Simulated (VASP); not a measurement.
Write the native input for VASP 6.6.1 that does the following.

```
Task                   : single point
Functional             : PBE
Potentials or basis    : VASP PAW PBE potentials, release 64 (H, Ge_d)
Cutoff                 : 520 eV
k mesh                 : 4 × 3 × 3
Occupations            : fermi-dirac, width 0.1861 eV
Spin                   : no spin polarisation
Dipole correction      : no
Further INCAR settings : LREAL = Auto; ALGO = Normal; EDIFF = 1e-06; NBANDS = 110
```

The structure of Ge13H7 lies in POSCAR:

```
Ge13H7
1.0
    6.8906340000      0.2594100000      0.1123140000
    0.2594100000      7.1389950000      0.0092880000
    0.1123140000      0.0092880000      7.2079550000
H Ge
7 13
Direct
    0.1624994579      0.5239120730      0.8385066868
    0.2099898550      0.0241644275      0.3070928588
    0.7848432374      0.8417220007      0.1378578909
    0.6751519941      0.2494743504      0.0444628418
    0.3964160577      0.9357777794      0.7698817120
    0.2499089420      0.1727400364      0.6075352414
    0.6748303835      0.8831445093      0.1180793228
    0.0497221925      0.3328343843      0.9839611540
    0.4341558955      0.1571191920      0.9753215167
    0.0631356480      0.2808511941      0.5686048803
    0.9264306265      0.4967835866      0.2990004147
    0.5533071233      0.7680268804      0.3353337635
    0.7966889427      0.8275513547      0.7096722415
    0.6930095028      0.5104744529      0.9974861462
    0.2306064550      0.8999716001      0.0945130440
    0.7041544921      0.2462688333      0.3881239165
    0.9425477882      0.9691360334      0.4107479117
    0.4855979692      0.3119132770      0.6808770934
    0.3613474154      0.4573163613      0.2058933722
    0.2776679778      0.8095366436      0.6439691903
```

The input as run:

INCAR

```
  PREC = Accurate
  ENCUT = 520
  EDIFF = 1E-6
  ISMEAR = -1
  SIGMA = 0.1861
  LREAL = Auto
  LASPH = T
  NELM = 60
  ALGO = Normal
  ISIF = 2
  LWAVE = F
  LCHARG = F
  GGA = PE
  NBANDS = 110
```

KPOINTS

```
Automatic mesh
0
Gamma
  4 3 3
```

Potentials or basis: VASP PAW PBE potentials, release 64 (H, Ge_d).

Launch:

```console
$ cat potpaw_PBE.64/H/POTCAR potpaw_PBE.64/Ge_d/POTCAR > POTCAR
$ mpirun -np 1 vasp_std > vasp.out
```

It gave:

```json
{
 "Pressure": "0.0 GPa",
 "Largest force": "2.645 eV/Å",
 "Band gap on the k mesh": "zero (an odd number of electrons rules out a gap without spin polarisation)"
}
```

Caveat: the atoms stand as in a frame of molecular dynamics; an odd number of electrons without spin polarisation forces a metal; a magnetic or distorted state may lie lower.

Wall time 14 min on 1 thread of AMD EPYC 9R45 96-Core Processor (Zen 5) (shared host), peak memory 0.63 GiB.
